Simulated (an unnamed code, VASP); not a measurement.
# Two plane-wave programs on MnSb

INCAR

```
PREC = Accurate ; ENCUT = 680
EDIFF = 1E-6 ; ISMEAR = -1
SIGMA = 0.05 ; LREAL = F
LASPH = T ; NELM = 200
ALGO = Normal ; ISIF = 2
LWAVE = F ; LCHARG = F
ISPIN = 2 ; MAGMOM = 0 0 8 8
LORBIT = 11 ; NUPDOWN = 16.0
LMAXMIX = 4 ; GGA = PE
NBANDS = 42 ; GGA_COMPAT = F
```

KPOINTS

```
Automatic mesh
0
Gamma
  6 6 4
```

POSCAR

```
MnSb
1.0
    4.1500000000      0.0000000000      0.0000000000
   -2.0750000000      3.5940054257      0.0000000000
    0.0000000000      0.0000000000      5.7800000000
Sb Mn
2 2
Direct
    0.6666666667      0.3333333333      0.7500000000
    0.3333333333      0.6666666667      0.2500000000
    0.0000000000      0.0000000000      0.5000000000
    0.0000000000      0.0000000000      0.0000000000
```

The input input.yaml:

```yaml
crystal:
  lattice:
    - [4.15, 0.0, 0.0]
    - [-2.075, 3.5940054257, 0.0]
    - [0.0, 0.0, 5.78]
  atoms:
    - { symbol: Sb, position: [0.6666666667, 0.3333333333, 0.75] }
    - { symbol: Sb, position: [0.3333333333, 0.6666666667, 0.25] }
    - { symbol: Mn, position: [0.0, 0.0, 0.5], spin: 8.0 }
    - { symbol: Mn, position: [0.0, 0.0, 0.0], spin: 8.0 }
hamiltonian:
  xc: pbe
  pseudopotentials: { kind: paw }
magnetization:
  spin_polarized: true
  initial_magnetization: 16.0
  spin_locking: { lock_magnetization: hard }
kpoints:
  mp_grid: { grid: [6, 6, 4] }
scf:
  occupations: { method: fermi_dirac, width: 0.05 }
  lower_state_search: "off"
output:
  forces: true
  stress: true
  eigenvalues: true
```

Alike in both runs: task single point; functional PBE; k mesh 6 × 6 × 4; occupations fermi-dirac, width 0.05 eV; collinear spin; fixed moment 16 μB.

|  | VASP | unnamed code |
| --- | --- | --- |
| version | VASP 6.6.1 | unnamed code |
| potentials or method | VASP PAW PBE potentials, release 64 (Sb_d_GW, Mn_sv) | unnamed-code PAW |
| plane-wave cutoff (eV) | 680 | 420 |
| valence electrons in the cell | 60 | 60 |

|  | VASP | unnamed code | unnamed code less VASP |
| --- | --- | --- | --- |
| net moment per atom (μB) | 4.00 | 4.00 | 0.000 |
| size of the moment on the site where the two differ most (μB) | 4.57 | 5.10 | +0.526 |

Site moments also hang on the region over which each program counts them.

Neither program's run includes spin-orbit coupling.

Time and hardware:

|  | VASP | unnamed code |
| --- | --- | --- |
| wall time | not given | 4.7 s |
| run on | 1 core | 2 threads |
| processor | Intel Xeon Platinum 8375C (Ice Lake) | Arm Neoverse V2 |
| launch command | `mpirun -np 1 vasp_std > vasp.out` | `dft run input.yaml --threads 2 --pin off --max-ram 5632MiB --backend cpu --events-out ev --progress --plain --runs-dir out` |

Each time is that of a single run on a host shared with other jobs, which can slow it. A run may also have computed things that aren't shown. The unnamed code was a development build. These times show the scale of the cost.
